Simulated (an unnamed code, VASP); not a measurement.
## Al9H in VASP and in the unnamed code

```
Al H
1.0
     5.70864    0.00000    0.00000
    -1.42716    9.70333    0.00000
     0.00000    0.00000   22.79027
Al H
18 2
Direct
  0.26622 0.06490 0.17551
  0.76622 0.06490 0.17551
  0.33548 0.34194 0.21922
  0.83548 0.34194 0.21922
  0.14934 0.59735 0.22796
  0.64934 0.59735 0.22796
  0.46319 0.85275 0.23670
  0.96319 0.85275 0.23670
  0.03199 0.12774 0.28083
  0.53199 0.12774 0.28083
  0.09980 0.40427 0.33011
  0.59980 0.40427 0.33011
  0.41443 0.65971 0.33698
  0.91443 0.65971 0.33698
  0.22632 0.91113 0.34493
  0.72632 0.91113 0.34493
  0.29626 0.18146 0.38570
  0.79626 0.18146 0.38570
  0.60628 0.36448 0.41949
  0.60628 0.48489 0.41949
```

Alike in both runs: task single point; functional PBE; k mesh 5 × 3 × 1; occupations gaussian, width 0.1 eV; no spin polarisation.

```csv
,VASP,unnamed code
version,VASP 6.6.1,unnamed code
potentials or method,"VASP PAW PBE potentials, release 64 (Al, H)","scalar-relativistic, plane waves, PAW"
plane-wave cutoff (eV),520,420
valence electrons in the cell,56,56
```

|  | VASP | unnamed code | unnamed code less VASP |
| --- | --- | --- | --- |
| gap on the k mesh at the Fermi level (eV) | none | none | - |
| rms of the force components (eV/Å) | 0.397 | 0.397 | -0.0004 |

Atom by atom the forces differ by 0.001 eV/Å (rms over components). A gap of «none» marks a metal or a gap that the smearing closes. The functional is the same, so the differences come from potentials, cutoffs and numerics.

How long it took:

- unnamed code: 13 s of wall time on 1 thread of an AMD EPYC 9R45 (Zen 5), started by `dft run input.yaml --threads 1 --pin off --max-ram 3072MiB --backend cpu --events-out ev --progress --plain --runs-dir out`.

Each time is that of a single run on a host shared with other jobs, which can slow it. A time includes anything else that the run computed. The unnamed code was a development build.
